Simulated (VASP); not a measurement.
# Fe (Im-3m) in VASP: a series of runs

The runs below take Fe through single point, with PBE.

Program: VASP 6.6.1. These are calculated values, not measurements. Logs are shortened: lines on timing, memory, paths and dates and some standing lists are left out, and cuts for length are marked.

**1. The cell of the first run**

The structure is cubic, space group Im-3m (No. 229). Conventional cell: a = 2.741 Å, b = 2.741 Å, c = 2.741 Å, α = 90.00°, β = 90.00°, γ = 90.00°. Within 3.1 Å of Fe (site symmetry m-3m) lie 14 Fe at 2.37 to 2.74 Å.

**2. Single point, PBE**

INCAR

```
PREC = Accurate ; ENCUT = 520
EDIFF = 1E-7 ; ISMEAR = -1
SIGMA = 0.06122561905347299 ; LREAL = False
LASPH = True ; NELM = 60
ALGO = Normal ; ISIF = 2
LWAVE = False ; LCHARG = False
GGA = PE ; NBANDS = 10
```

KPOINTS

```
Automatic mesh
0
Gamma
  28 28 28
```

POSCAR

```
Fe
1.0
   -1.3704831148      1.3704831148      1.3704831148
    1.3704831148     -1.3704831148      1.3704831148
    1.3704831148      1.3704831148     -1.3704831148
Fe
1
Direct
    0.0000000000      0.0000000000      0.0000000000
```

Potentials or basis: VASP PAW PBE potentials, release 64 (Fe).

Launch:

```
$ cat potpaw_PBE.64/Fe/POTCAR > POTCAR
$ mpirun -np 1 vasp_std > vasp.out
```

OUTCAR:

```text
PREC = Accurate
   ENCUT = 520
   EDIFF = 1E-7
   ISMEAR = -1
   LREAL = False
   LASPH = True
   NELM = 60
   ISIF = 2
   GGA = PE

 ion  position               nearest neighbor table
   1  0.000  0.000  0.000-

  LATTYP: Found a body centered cubic cell.
 ALAT       =     2.7409662296

  Lattice vectors:

 A1 = (  -1.3704831148,   1.3704831148,   1.3704831148)
 A2 = (   1.3704831148,  -1.3704831148,   1.3704831148)
 A3 = (   1.3704831148,   1.3704831148,  -1.3704831148)

Analysis of symmetry for initial positions (statically):
=====================================================================
 Subroutine PRICEL returns:
 Original cell was already a primitive cell.

 Routine SETGRP: Setting up the symmetry group for a
 body centered cubic supercell.

 Subroutine GETGRP returns: Found 48 space group operations
 (whereof 48 operations were pure point group operations)
 out of a pool of 48 trial point group operations.

The static configuration has the point symmetry O_h .

Analysis of symmetry for dynamics (positions and initial velocities):
=====================================================================
 Subroutine PRICEL returns:
 Original cell was already a primitive cell.

 Routine SETGRP: Setting up the symmetry group for a
 body centered cubic supercell.

 Subroutine GETGRP returns: Found 48 space group operations
 (whereof 48 operations were pure point group operations)
 out of a pool of 48 trial point group operations.

The dynamic configuration has the point symmetry O_h .

 Subroutine INISYM returns: Found 48 space group operations
 (whereof 48 operations are pure point group operations),
 and found     1 'primitive' translations

----------------------------------------------------------------------------------------

                                     Primitive cell

  volume of cell :      10.2963

  direct lattice vectors                    reciprocal lattice vectors
    -1.370483115  1.370483115  1.370483115     0.000000000  0.364834849  0.364834849
     1.370483115 -1.370483115  1.370483115     0.364834849  0.000000000  0.364834849
     1.370483115  1.370483115 -1.370483115     0.364834849  0.364834849  0.000000000

  length of vectors
     2.373746386  2.373746386  2.373746386     0.515954391  0.515954391  0.515954391

  position of ions in fractional coordinates (direct lattice)
     0.000000000  0.000000000  0.000000000

  ion indices of the primitive-cell ions
   primitive index   ion index
                 1           1

----------------------------------------------------------------------------------------

 KPOINTS: Automatic mesh

Automatic generation of k-mesh.
 Grid dimensions read from file:
 generate k-points for:   28   28   28

 Generating k-lattice:

  Cartesian coordinates                     Fractional coordinates (reciprocal lattice)
     0.000000000  0.013029816  0.013029816     0.035714286  0.000000000  0.000000000
     0.013029816  0.000000000  0.013029816     0.000000000  0.035714286  0.000000000
     0.013029816  0.013029816  0.000000000     0.000000000  0.000000000  0.035714286

  Length of vectors
     0.018426943  0.018426943  0.018426943

  Shift w.r.t. Gamma in fractional coordinates (k-lattice)
     0.000000000  0.000000000  0.000000000

 Subroutine IBZKPT returns following result:
 ===========================================

 Found    624 irreducible k-points:

 Following reciprocal coordinates:
            Coordinates               Weight
  0.000000  0.000000  0.000000      1.000000
  0.035714  0.000000  0.000000     12.000000
  0.071429  0.000000  0.000000     12.000000
  0.107143  0.000000  0.000000     12.000000
  0.142857  0.000000  0.000000     12.000000
  0.178571  0.000000  0.000000     12.000000
[... 16 lines left out ...]
  0.285714  0.035714  0.000000     48.000000
  0.321429  0.035714  0.000000     48.000000
 [... further k-points ...]
   k-points           NKPTS =    624   k-points in BZ     NKDIM =    624   number of bands    NBANDS=     10
   number of dos      NEDOS =    301   number of ions     NIONS =      1
   total plane-waves  NPLWV =   5832
   dimension x,y,z NGX =    18 NGY =   18 NGZ =   18
   dimension x,y,z NGXF=    36 NGYF=   36 NGZF=   36
   ions per type =               1
   NGX,Y,Z   is equivalent  to a cutoff of  12.61, 12.61, 12.61 a.u.
   NGXF,Y,Z  is equivalent  to a cutoff of  25.21, 25.21, 25.21 a.u.
 SYSTEM =  unknown system
   PREC   = accura    normal or accurate (medium, high low for compatibility)
   ISTART =      0    job   : 0-new  1-cont  2-samecut
   ICHARG =      2    charge: 1-file 2-atom 10-const
   ISPIN  =      1    spin polarized calculation?
   LNONCOLLINEAR =      F non collinear calculations
   LSORBIT =      F    spin-orbit coupling
   LASPH  =      T    aspherical Exc in radial PAW
   ENCUT  =  520.0 eV  38.22 Ry    6.18 a.u.   4.41  4.41  4.41*2*pi/ulx,y,z
   NELM   =     60;   NELMIN=  2; NELMDL= -5     # of ELM steps
   EDIFF  = 0.1E-06   stopping-criterion for ELM
   LREAL  =      F    real-space projection
   EDIFFG = 0.1E-05   stopping-criterion for IOM
   NSW    =      0    number of steps for IOM
   IBRION =     -1    ionic relax: 0-MD 1-quasi-New 2-CG
   NFREE  =      0    steps in history (QN), initial steepest desc. (CG)
   ISIF   =      2    stress and relaxation
   ISYM   =      2    0-nonsym 1-usesym 2-fastsym
   POTIM  = 0.5000    time-step for ionic-motion
   TEBEG  =    0.0;   TEEND  =   0.0 temperature during run
   PSTRESS=    0.0 pullay stress
   NELECT =       8.0000    total number of electrons
   NUPDOWN=      -1.0000    fix difference up-down
   EMIN   =  10.00;   EMAX   =-10.00  energy-range for DOS
   EFERMI =   0.00;   METHOD = LEGACY
   ISMEAR =    -1;   SIGMA  =   0.06  broadening in eV -4-tet -1-fermi 0-gaus
   EFERMI_NEDOS =   21; number of points for ismear=-14 and -15
   IALGO  =     38    algorithm
   IMIX   =      4    mixing-type and parameters
     AMIX     =   0.40;   BMIX     =  1.00
     AMIX_MAG =   1.60;   BMIX_MAG =  1.00
  volume/ion in A,a.u.               =      10.30        69.48
  Fermi-wavevector in a.u.,A,eV,Ry     =   1.505028  2.844090 30.818668  2.265108
  Thomas-Fermi vector in A             =   2.615930
   LORBIT       =      0    0 simple, 1 ext, 2 COOP (PROOUT), +10 PAW based schemes
   GGA     = PE    functional components
   LHFCALC =     F    Hartree Fock is set to
   AEXX    =    0.0000 exact exchange contribution
   IVDW    =     0    specifies the selected vdW correction
   LEPSILON=     F    determine dielectric tensor
   LRPA    =     F    only Hartree local field effects (RPA)
 non-spin polarized calculation
  energy-cutoff  :      520.00
  volume of cell :       10.30
 maximum number of plane-waves:       285
 NGX is ok and might be reduce to    18
   NGX =  9   NGY =  9   NGZ =  9

 number of electron       7.9999991 magnetization

 Free energy of the ion-electron system (eV)
  ---------------------------------------------------
  ext. energy  EPLUGINS =         0.00000000
  ---------------------------------------------------
  free energy    TOTEN  =        -7.78167152 eV

  energy without entropy =       -7.74209963  energy(sigma->0) =       -7.76188557

 E-fermi :   6.9448     XC(G=0): -13.7262

 val. band max:        6.9444212014   @ k =   0.1786   0.0357   0.0357
 cond. band min:       6.9453450910   @ k =  -0.3929   0.4643   0.2857
 fundamental gap:      0.0009238896
 Fermi energy:         6.9448392578

 k-point     1 :       0.0000    0.0000    0.0000
  band No.  band energies     occupation
      1      -2.0597      2.00000
      2       5.1058      2.00000
      3       5.1058      2.00000
      4       5.1058      2.00000
      5       6.8930      1.39950
      6       6.8930      1.39949
      7      32.7914      0.00000
      8      32.7914      0.00000
      9      32.7914      0.00000
     10      38.7090      0.00000

 k-point     2 :       0.0357    0.0000    0.0000
  band No.  band energies     occupation
      1      -2.0022      2.00000
      2       5.0876      2.00000
      3       5.1040      2.00000
      4       5.1398      2.00000
      5       6.8732      1.52653
      6       6.8945      1.38957
      7      32.4602      0.00000
      8      32.7305      0.00000
      9      32.7748      0.00000
     10      38.5003      0.00000

 k-point     3 :       0.0714    0.0000    0.0000
  band No.  band energies     occupation
      1      -1.8311      2.00000
      2       5.0339      2.00000
      3       5.0965      2.00000
      4       5.2404      2.00000
      5       6.8186      1.77433
      6       6.8989      1.35831
      7      31.5876      0.00000
      8      32.5238      0.00000
      9      32.7282      0.00000
     10      38.1147      0.00000

 k-point     4 :       0.1071    0.0000    0.0000
  band No.  band energies     occupation
      1      -1.5510      2.00000
      2       4.9483      2.00000
      3       5.0773      2.00000
      4       5.4049      2.00000
      5       6.7437      1.92779
      6       6.9069      1.30033
      7      30.3699      0.00000
      8      32.1258      0.00000
      9      32.6593      0.00000
     10      37.8813      0.00000

 k-point     5 :       0.1429    0.0000    0.0000
  band No.  band energies     occupation
      1      -1.1705      2.00000
      2       4.8360      2.00000
      3       5.0398      2.00000
      4       5.6281      2.00000
      5       6.6695      1.97797
      6       6.9190      1.20765
      7      28.9381      0.00000
      8      31.5314      0.00000
      9      32.5777      0.00000
     10      36.9387      0.00000

 k-point     6 :       0.1786    0.0000    0.0000
  band No.  band energies     occupation
      1      -0.7035      2.00000
      2       4.7037      2.00000
      3       4.9825      2.00000
      4       5.9027      2.00000
      5       6.6167      1.99063
      6       6.9359      1.07295
      7      27.3741      0.00000
      8      30.7972      0.00000
      9      32.4920      0.00000
     10      35.6834      0.00000

 k-point     7 :       0.2143    0.0000    0.0000
  band No.  band energies     occupation
      1      -0.1719      2.00000
      2       4.5588      2.00000
      3       4.9189      2.00000
      4       6.2191      1.99999
      5       6.5984      1.99305
      6       6.9578      0.89490
      7      25.7364      0.00000
      8      30.0005      0.00000
      9      32.4090      0.00000
     10      34.4825      0.00000

 k-point     8 :       0.2500    0.0000    0.0000
  band No.  band energies     occupation
      1       0.3891      2.00000
      2       4.4092      2.00000
      3       4.8840      2.00000
      4       6.5651      1.99596
      5       6.6154      1.99083
      6       6.9843      0.68829
      7      24.0714      0.00000
      8      29.2047      0.00000
      9      32.3328      0.00000
     10      33.3509      0.00000

 k-point     9 :       0.2857    0.0000    0.0000
  band No.  band energies     occupation
      1       0.9263      2.00000
      2       4.2625      2.00000
      3       4.9353      2.00000
      4       6.6601      1.98106
      5       6.9259      1.15319
      6       7.0147      0.48435
      7      22.4182      0.00000
      8      28.4541      0.00000
      9      32.2657      0.00000
     10      32.3054      0.00000
[... 118 lines left out ...]
 k-point    19 :       0.1429    0.0357    0.0000
  band No.  band energies     occupation
      1      -0.9068      2.00000
      2       4.7738      2.00000
      3       4.9845      2.00000
      4       5.7955      2.00000
      5       6.6217      1.98984
      6       6.9385      1.05132
      7      28.1643      0.00000
      8      30.7559      0.00000
      9      32.7968      0.00000
     10      35.7773      0.00000

 k-point    20 :       0.1786    0.0357    0.0000
  band No.  band energies     occupation
      1      -0.4054      2.00000
      2       4.6339      2.00000
      3       4.9199      2.00000
      4       6.0944      2.00000
      5       6.5839      1.99451
      6       6.9612      0.86710
      7      26.5713      0.00000
      8      30.0269      0.00000
      9      32.6500      0.00000
     10      34.6744      0.00000

 k-point    21 :       0.2143    0.0357    0.0000
  band No.  band energies     occupation
      1       0.1451      2.00000
      2       4.4857      2.00000
      3       4.8620      2.00000
      4       6.4289      1.99956
      5       6.5843      1.99448
      6       6.9883      0.65927
      7      24.9220      0.00000
      8      29.2730      0.00000
      9      32.4282      0.00000
     10      33.6999      0.00000

 k-point    22 :       0.2500    0.0357    0.0000
  band No.  band energies     occupation
      1       0.7013      2.00000
      2       4.3369      2.00000
      3       4.8559      2.00000
      4       6.6128      1.99121
      5       6.7926      1.84645
      6       7.0196      0.45555
      7      23.2615      0.00000
      8      28.5382      0.00000
      9      31.9853      0.00000
     10      33.0205      0.00000

 k-point    23 :       0.2857    0.0357    0.0000
  band No.  band energies     occupation
      1       1.2006      2.00000
      2       4.1949      2.00000
      3       4.9651      2.00000
      4       6.6704      1.97765
      5       7.0507      0.30149
      6       7.1635      0.05465
      7      21.6287      0.00000
      8      27.8568      0.00000
      9      31.2633      0.00000
     10      32.7157      0.00000

 k-point    24 :       0.3214    0.0357    0.0000
  band No.  band energies     occupation
      1       1.5767      2.00000
      2       4.0661      2.00000
      3       5.2465      2.00000
      4       6.7399      1.93200
      5       7.0895      0.17220
      6       7.5236      0.00016
      7      20.0624      0.00000
      8      27.2545      0.00000
      9      30.4989      0.00000
     10      32.5717      0.00000

 [... further k-points ...]
[... 5 lines left out ...]
  --------------------------------------------------------------------------------------
  -------------------------------------------------------------------------------------
  Total        0.3188882      0.3188882      0.3188882      0.0000000      0.0000000      0.0000000
  in kB       49.6212787     49.6212787     49.6212787      0.0000000      0.0000000      0.0000000
  external PRESSURE =      49.6212787 kB  Pullay stress =       0.0000000 kB

 VOLUME and BASIS-vectors are now :
 -----------------------------------------------------------------------------
  energy-cutoff  :      520.00
  volume of cell :       10.30
      direct lattice vectors                 reciprocal lattice vectors
    -1.370483115  1.370483115  1.370483115     0.000000000  0.364834849  0.364834849
     1.370483115 -1.370483115  1.370483115     0.364834849  0.000000000  0.364834849
     1.370483115  1.370483115 -1.370483115     0.364834849  0.364834849  0.000000000

 POSITION                                       TOTAL-FORCE (eV/Angst)
 -----------------------------------------------------------------------------------
      0.00000      0.00000      0.00000         0.000000      0.000000     -0.000000
 -----------------------------------------------------------------------------------
    total drift:                                0.000000     -0.000000      0.000000

  FREE ENERGIE OF THE ION-ELECTRON SYSTEM (eV)
  ---------------------------------------------------
  free  energy   TOTEN  =        -7.7816715183 eV

  energy  without entropy=       -7.7420996304  energy(sigma->0) =       -7.76188557
```

It took 2.1 min on 1 thread of AMD EPYC 7R13, shared host; peak memory 0.15 GiB.

Results:

| Property | Result |
| --- | --- |
| Free energy | -7.7817 eV |
| Pressure | 5.0 GPa |
| Band gap on the k mesh | zero (band 4 reaches 8.01 eV, above the bottom of band 5 at 5.82 eV) |

Levels at points of the mesh, in eV from the Fermi level:
```tsv
k point	band 2	band 3	band 4	band 5	band 6	band 7
(0.00, 0.00, 0.00)	-1.84	-1.84	-1.84	-0.05	-0.05	25.85
(0.50, 0.00, 0.00)	-3.17	-0.07	0.21	0.50	1.39	8.75
(0.50, 0.50, 0.50)	-4.79	1.06	1.06	1.06	10.73	10.73
```

Caveat: the run has no spin polarisation. Spin polarisation is off, so any magnetic state and its effect on volume and gap are missing.

**3. Single point, PBE**

INCAR

```
SYSTEM = Fe
PREC = Accurate
ENCUT = 520
EDIFF = 1E-6
ISMEAR = -1
SIGMA = 0.06122561905347299
LREAL = .FALSE.
LASPH = .TRUE.
NELM = 100
ALGO = Normal
ISIF = 2
LWAVE = .FALSE.
LCHARG = .FALSE.
GGA = PE
NBANDS = 10
```

KPOINTS

```
Automatic mesh
0
G
  28 28 28
  0 0 0
```

POSCAR is that of step 2.

Potentials or basis: VASP PAW PBE potentials, release 64 (Fe).

Launch:

```
$ cat potpaw_PBE.64/Fe/POTCAR > POTCAR
$ mpirun -np 1 vasp_std > vasp.out
```

Wall time 1.8 min (1 thread of AMD EPYC 7R13, shared host); peak memory 0.14 GiB.

The run converged. Its results:

| Quantity | Value |
| --- | --- |
| Free energy | -7.7817 eV |
| Pressure | 5.0 GPa |
| Band gap on the k mesh | zero (band 4 reaches 8.01 eV, above the bottom of band 5 at 5.82 eV) |

Levels at points of the mesh, in eV from the Fermi level:
| k point | band 2 | band 3 | band 4 | band 5 | band 6 | band 7 |
| --- | --- | --- | --- | --- | --- | --- |
| (0.00, 0.00, 0.00) | -1.84 | -1.84 | -1.84 | -0.05 | -0.05 | 25.85 |
| (0.50, 0.00, 0.00) | -3.17 | -0.07 | 0.21 | 0.50 | 1.39 | 8.75 |
| (0.50, 0.50, 0.50) | -4.79 | 1.06 | 1.06 | 1.06 | 10.73 | 10.73 |

Caveat: the run has no spin polarisation. Spin polarisation is off, so any magnetic state and its effect on volume and gap are missing.

**4. Single point, PBE**

This run uses another cell than the first one, of 10.51 Å³/atom, 1.020 times its volume.

INCAR

```
SYSTEM = Fe
PREC     = Accurate       ! precision mode
ENCUT    = 520            ! plane-wave cutoff, eV
EDIFF    = 1E-6           ! SCF threshold, eV
ISMEAR   = -1             ! smearing method
SIGMA    = 0.06122561905347299 ! smearing width, eV
LREAL    = .False.        ! projectors in reciprocal space
LASPH    = .True.         ! aspherical terms in the spheres
NELM     = 100            ! most SCF steps
ALGO     = Normal         ! electronic algorithm
ISIF     = 2              ! what is computed and relaxed
LWAVE    = .False.        ! write WAVECAR
LCHARG   = .False.        ! write CHGCAR
GGA      = PE             ! functional
NBANDS   = 10             ! bands
```

KPOINTS

```
Automatic mesh
0
Gamma
  28 28 28
  0 0 0
```

POSCAR

```
Fe
1.0
   -1.3797434168      1.3797434168      1.3797434168
    1.3797434168     -1.3797434168      1.3797434168
    1.3797434168      1.3797434168     -1.3797434168
Fe
1
Direct
    0.0000000000      0.0000000000      0.0000000000
```

Launch:

```
$ cat potpaw_PBE.64/Fe/POTCAR > POTCAR
$ mpirun -np 1 vasp_std > vasp.out
```

Wall time 98 s (1 thread of AMD EPYC 7R13, shared host); peak memory 0.15 GiB.

Results (log left out):

| Property | Result |
| --- | --- |
| Free energy | -7.7844 eV |
| Pressure | -0.6 GPa |
| Band gap on the k mesh | zero (band 4 reaches 7.75 eV, above the bottom of band 5 at 5.62 eV) |

Levels at points of the mesh, in eV from the Fermi level:
```csv
k point,band 1,band 2,band 3,band 4,band 5,band 6,band 7,band 8
"(0.00, 0.00, 0.00)",-8.88,-1.79,-1.79,-1.79,-0.05,-0.05,25.64,25.64
"(0.50, 0.00, 0.00)",-4.89,-3.08,-0.07,0.20,0.50,1.35,8.55,19.00
"(0.50, 0.50, 0.50)",-4.65,-4.65,1.03,1.03,1.03,10.58,10.58,10.58
```

Caveat: the run has no spin polarisation. Spin polarisation is off, so any magnetic state and its effect on volume and gap are missing.
